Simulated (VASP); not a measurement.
# SnSe2 in VASP: single point with revPBE+D3(BJ)

Aim: the single point of SnSe2 with revPBE+D3(BJ).

Everything below comes from runs of VASP 6.6.1. Logs are shortened: lines on timing, memory, paths and dates and some standing lists are left out, and cuts for length are marked.

## (1) The cell of the first run

The cell holds a sheet with vacuum, 3 atoms: a = 3.850 Å, b = 3.850 Å, c = 17.180 Å, α = 90.00°, β = 90.00°, γ = 120.00°.

## (2) Single point, revPBE+D3(BJ)

The input, INCAR:

```
PREC = Accurate
ENCUT = 400
EDIFF = 1E-6
ISMEAR = 0
SIGMA = 0.03
LREAL = F
LASPH = T
NELM = 120
ALGO = Normal
ISIF = 2
LWAVE = F
LCHARG = F
LDIPOL = T
IDIPOL = 3
DIPOL = 0.5 0.5 0.500
GGA = RE
IVDW = 12
NBANDS = 20
GGA_COMPAT = F
NELMDL = -8
```

The input, KPOINTS:

```
regular mesh
0
Gamma
  12 12 1
```

The input, POSCAR:

```
SnSe2
1.0
    3.8500000000      0.0000000000      0.0000000000
   -1.9250000000      3.3341978046      0.0000000000
    0.0000000000      0.0000000000     17.1800000000
Se Sn
2 1
Direct
    0.3333330000      0.6666670000      0.4074505239
    0.6666670000      0.3333330000      0.5925494761
    0.0000000000      0.0000000000      0.5000000000
```

Potentials or basis: VASP PAW PBE potentials, release 64 (Se, Sn_d).

On the command line:

```console
> cat potpaw_PBE.64/Se/POTCAR potpaw_PBE.64/Sn_d/POTCAR > POTCAR
> mpirun -np 1 vasp_std > vasp.out
```

OUTCAR:

```text
PREC = Accurate
   ENCUT = 400
   EDIFF = 1E-6
   ISMEAR = 0
   LREAL = F
   LASPH = T
   NELM = 120
   ISIF = 2
   GGA = RE
   IVDW = 12
   NELMDL = -8
 IVDW          = 12

 ion  position               nearest neighbor table
   1  0.333  0.667  0.407-   3 2.73   3 2.73   3 2.73
   2  0.667  0.333  0.593-   3 2.73   3 2.73   3 2.73
   3  0.000  0.000  0.500-   1 2.73   2 2.73   2 2.73   1 2.73   2 2.73   1 2.73

  LATTYP: Found a hexagonal cell.
 ALAT       =     3.8500000000
 C/A-ratio  =     4.4623376623

  Lattice vectors:

 A1 = (   3.8500000000,   0.0000000000,   0.0000000000)
 A2 = (  -1.9250000000,   3.3341978046,   0.0000000000)
 A3 = (   0.0000000000,   0.0000000000,  17.1800000000)

Analysis of symmetry for initial positions (statically):
=====================================================================
 Subroutine PRICEL returns:
 Original cell was already a primitive cell.

 Routine SETGRP: Setting up the symmetry group for a
 hexagonal supercell.

 Subroutine GETGRP returns: Found 12 space group operations
 (whereof 12 operations were pure point group operations)
 out of a pool of 24 trial point group operations.

The static configuration has the point symmetry D_3d.

Analysis of symmetry for dynamics (positions and initial velocities):
=====================================================================
 Subroutine PRICEL returns:
 Original cell was already a primitive cell.

 Routine SETGRP: Setting up the symmetry group for a
 hexagonal supercell.

 Subroutine GETGRP returns: Found 12 space group operations
 (whereof 12 operations were pure point group operations)
 out of a pool of 24 trial point group operations.

The dynamic configuration has the point symmetry D_3d.

 Subroutine INISYM returns: Found 12 space group operations
 (whereof 12 operations are pure point group operations),
 and found     1 'primitive' translations

----------------------------------------------------------------------------------------

                                     Primitive cell

  volume of cell :     220.5338

  direct lattice vectors                    reciprocal lattice vectors
     3.850000000  0.000000000  0.000000000     0.259740260  0.149961109  0.000000000
    -1.925000000  3.334197805  0.000000000     0.000000000  0.299922218  0.000000000
[... 82 lines left out ...]
   LREAL  =      F    real-space projection
   EDIFFG = 0.1E-04   stopping-criterion for IOM
   NSW    =      0    number of steps for IOM
   IBRION =     -1    ionic relax: 0-MD 1-quasi-New 2-CG
   NFREE  =      0    steps in history (QN), initial steepest desc. (CG)
   ISIF   =      2    stress and relaxation
   ISYM   =      2    0-nonsym 1-usesym 2-fastsym
   POTIM  = 0.5000    time-step for ionic-motion
   TEBEG  =    0.0;   TEEND  =   0.0 temperature during run
   PSTRESS=    0.0 pullay stress
   NELECT =      26.0000    total number of electrons
   NUPDOWN=      -1.0000    fix difference up-down
   EMIN   =  10.00;   EMAX   =-10.00  energy-range for DOS
   EFERMI =   0.00;   METHOD = LEGACY
   ISMEAR =     0;   SIGMA  =   0.03  broadening in eV -4-tet -1-fermi 0-gaus
   EFERMI_NEDOS =   21; number of points for ismear=-14 and -15
   IALGO  =     38    algorithm
   IMIX   =      4    mixing-type and parameters
     AMIX     =   0.40;   BMIX     =  1.00
     AMIX_MAG =   1.60;   BMIX_MAG =  1.00
  volume/ion in A,a.u.               =      73.51       496.08
  Fermi-wavevector in a.u.,A,eV,Ry     =   0.802739  1.516956  8.767450  0.644389
  Thomas-Fermi vector in A             =   1.910473
   LORBIT       =      0    0 simple, 1 ext, 2 COOP (PROOUT), +10 PAW based schemes
   GGA     = RE    functional components
   LHFCALC =     F    Hartree Fock is set to
   AEXX    =    0.0000 exact exchange contribution
   IVDW    =    12    specifies the selected vdW correction
   LEPSILON=     F    determine dielectric tensor
   LRPA    =     F    only Hartree local field effects (RPA)
 non-spin polarized calculation
 Gauss-broadening in eV      SIGMA  =   0.03
  energy-cutoff  :      400.00
  volume of cell :      220.53
 maximum number of plane-waves:      4029
 NGX is ok and might be reduce to    28

 number of electron      26.0000024 magnetization

 dipolmoment           0.000000      0.000000     -0.000000 electrons x Angstroem

 Free energy of the ion-electron system (eV)
  ---------------------------------------------------
  ext. energy  EPLUGINS =         0.00000000
  ---------------------------------------------------
  free energy    TOTEN  =       -11.06552898 eV

  energy without entropy =      -11.06552898  energy(sigma->0) =      -11.06552898

 E-fermi :  -2.2726     XC(G=0):  -3.9383

 val. band max:       -2.4364908022   @ k =   0.1667  -0.0000   0.0000
 cond. band min:      -1.5734124079   @ k =   0.5000   0.0000   0.0000
 fundamental gap:      0.8630783944
 Fermi energy:        -2.2725831087

 k-point     1 :       0.0000    0.0000    0.0000
  band No.  band energies     occupation
      1     -23.5891      2.00000
      2     -23.5891      2.00000
      3     -23.5559      2.00000
      4     -23.5459      2.00000
      5     -23.5459      2.00000
      6     -15.8147      2.00000
[... 426 lines left out ...]
     19       6.3200      0.00000
     20       6.3204      0.00000

------------------------ aborting loop because EDIFF is reached ----------------------------------------

 vacuum level on the upper side and lower side of the slab       (xc-potential included)        -0.162        -0.162

 Edisp (eV)   -1.48109

 E8    (eV) :    -1.0724

  FORCE on cell =-STRESS in cart. coord.  units (eV):
  Direction    XX          YY          ZZ          XY          YZ          ZX
  --------------------------------------------------------------------------------------
  -------------------------------------------------------------------------------------
  Total      -0.55835    -0.55835     0.11152     0.00000     0.00000     0.00000
  in kB      -4.05641    -4.05641     0.81017     0.00000     0.00000     0.00000
  external pressure =       -2.43 kB  Pullay stress =        0.00 kB

 VOLUME and BASIS-vectors are now :
 -----------------------------------------------------------------------------
  energy-cutoff  :      400.00
  volume of cell :      220.53
      direct lattice vectors                 reciprocal lattice vectors
     3.850000000  0.000000000  0.000000000     0.259740260  0.149961109  0.000000000
    -1.925000000  3.334197805  0.000000000     0.000000000  0.299922218  0.000000000
     0.000000000  0.000000000 17.180000000     0.000000000  0.000000000  0.058207218

 POSITION                                       TOTAL-FORCE (eV/Angst)
 -----------------------------------------------------------------------------------
     -0.00000      2.22280      7.00000        -0.000000      0.000000     -0.048123
      1.92500      1.11140     10.18000         0.000000     -0.000000      0.048123
      0.00000      0.00000      8.59000        -0.000000      0.000000      0.000000
 -----------------------------------------------------------------------------------
    total drift:                               -0.000000      0.000000      0.000000

  FREE ENERGIE OF THE ION-ELECTRON SYSTEM (eV)
  ---------------------------------------------------
  free  energy   TOTEN  =       -12.5466224198 eV

  energy  without entropy=      -12.5466224198  energy(sigma->0) =      -12.54662242

 vacuum level on the upper side and lower side of the slab         3.412         3.412
```

OSZICAR:

```text
N       E                     dE             d eps       ncg     rms          rms(c)
DAV:   1     0.168955264964E+03    0.16896E+03   -0.10225E+04   840   0.904E+02
DAV:   2     0.688570377408E+01   -0.16207E+03   -0.15673E+03   940   0.226E+02
DAV:   3    -0.108227074243E+02   -0.17708E+02   -0.17618E+02   972   0.887E+01
[... 14 lines left out ...]
DAV:  18    -0.110654871988E+02   -0.34390E-04   -0.23980E-06   812   0.735E-03    0.253E-03
DAV:  19    -0.110655109205E+02   -0.23722E-04   -0.34609E-07   756   0.424E-03    0.140E-03
DAV:  20    -0.110655236006E+02   -0.12680E-04   -0.18395E-07   768   0.147E-03    0.104E-03
DAV:  21    -0.110655284048E+02   -0.48042E-05   -0.15817E-07   748   0.220E-03    0.443E-04
DAV:  22    -0.110655289803E+02   -0.57549E-06   -0.10969E-08   736   0.710E-04
   1 F= -.12546622E+02 E0= -.12546622E+02  d E =-.831678E-16
```

Run time: 79 s. Hardware: 1 thread of Intel Xeon (Emerald Rapids), shared host; peak memory 0.29 GiB.

Results:

```yaml
Free_energy: -12.5466 eV
Largest_force: 0.048 eV/Å
Band_gap_on_the_k_mesh: 0.86 eV (least direct gap 1.17 eV)
Dispersion_energy_per_atom: -0.494 eV
```

Forces in eV/Å, atoms in the order of the input:
```
Se   0.000  0.000 -0.048
Se   0.000  0.000  0.048
Sn   0.000  0.000  0.000
```

Caveat: the PAW data sets were made with another functional, which shifts forces and pressure a little; spin-orbit coupling is left out, which moves the levels of the heavy elements.
